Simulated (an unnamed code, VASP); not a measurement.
# One calculation of F, two programs

The input POSCAR:

```
F
1.0
    2.4131009888     -1.6000012565      0.1027353268
    2.4131009888      1.6000012565      0.1027353268
   -0.2894017999      0.0000000000      6.4767010582
F
4
Direct
    0.5961378966      0.9038635765      0.5971035970
    0.0961364235      0.4038621034      0.9028964030
    0.4038621034      0.0961364235      0.4028964030
    0.9038635765      0.5961378966      0.0971035970
```

File INCAR.step1:

```
SYSTEM = F
PREC = Accurate ; ENCUT = 520
ISMEAR = 0 ; SIGMA = 0.01
LREAL = .False. ; LASPH = .True.
NELM = 80 ; NBANDS = 22
GGA = PE ; ALGO = Normal
EDIFF = 1E-4 ; LWAVE = .True.
LCHARG = .False.
```

File INCAR.step2:

```
SYSTEM = F
PREC = Accurate ; ENCUT = 520
EDIFF = 1E-7 ; ISMEAR = 0
SIGMA = 0.01 ; LREAL = .False.
LASPH = .True. ; NELM = 80
ALGO = Normal ; ISIF = 2
LWAVE = .False. ; LCHARG = .True.
METAGGA = R2SCAN ; LMIXTAU = .True.
LELF = .True. ; LVHAR = .True.
NBANDS = 22 ; ISTART = 1
```

File KPOINTS:

```
Automatic mesh
0
Gamma
  10 10 4
  0 0 0
```

Input for the unnamed code:

```yaml
crystal:
  lattice:
    - [2.4131009888, -1.6000012565, 0.1027353268]
    - [2.4131009888, 1.6000012565, 0.1027353268]
    - [-0.2894017999, 0.0, 6.4767010582]
  atoms:
    - { symbol: F, position: [0.5961378966, 0.9038635765, 0.597103597] }
    - { symbol: F, position: [0.0961364235, 0.4038621034, 0.902896403] }
    - { symbol: F, position: [0.4038621034, 0.0961364235, 0.402896403] }
    - { symbol: F, position: [0.9038635765, 0.5961378966, 0.097103597] }
kpoints:
  mp_grid: { grid: [10, 10, 4] }
  band_path:
    path:
      - [0.0, 0.0, 0.0]
      - [-0.3597181349, 0.3597181349, 0.0]
      - [-0.6402818651, -0.3597181349, 0.0]
      - [-0.5, -0.5, 0.0]
      - [-0.5, -0.5, 0.5]
      - [-0.6405942499, -0.3594057501, 0.5]
      - [-0.3594057501, 0.3594057501, 0.5]
      - [0.0, 0.0, 0.5]
      - [-0.5, 0.0, 0.5]
    npoints: 1
hamiltonian:
  xc: r2scan
scf:
  occupations: { method: fixed }
  n_extra_bands: 5
output:
  forces: true
  stress: true
  eigenvalues: true
  write_density: true
  write_potential: true
  elf: true
  volumetric_format: npy
```

Change from the starting cell: biaxial_xy strain -1.9%.

Alike in both runs: task single point; functional r2SCAN; k mesh 10 × 10 × 4; no spin polarisation.

|  | VASP | unnamed code |
| --- | --- | --- |
| version | VASP 6.6.1 | unnamed code |
| potentials or method | VASP PAW PBE potentials, release 64 (F) | plane waves, PAW |
| plane-wave cutoff (eV) | 520 | 500 |
| occupations | gaussian, width 0.01 eV | fixed |
| valence electrons in the cell | 28 | 28 |

|  | VASP | unnamed code | unnamed code less VASP |
| --- | --- | --- | --- |
| gap on the k mesh at the Fermi level (eV) | 3.68 | 3.76 | +0.088 |
| pressure (GPa) | 2.2 | 1.2 | -0.93 |
| traceless stress, the component that is largest in VASP (GPa) | 2.11 | -0.29 | -2.406 |
| rms of the force components (eV/Å) | 0.314 | 0.020 | -0.2938 |

VASP's potentials were made for PBE, not for r2SCAN. Atom by atom the forces differ by 0.334 eV/Å (rms over components).

Cost of the runs:

|  | unnamed code | VASP |
| --- | --- | --- |
| wall time | 2.7 s | not given |
| run on | 4 threads | 1 core |
| processor | Intel Xeon Platinum 8488C (Sapphire Rapids) | Intel Xeon 8259CL |
| launch command | `dft run input.yaml --threads 4 --pin off --max-ram 4608MiB --backend cpu --events-out ev --progress --plain --runs-dir out` | `mpirun -np 1 vasp_std > vasp.out` |

Each run was timed once on a shared host, so it is rough. A time includes anything else that the run computed. The unnamed code was a development build.
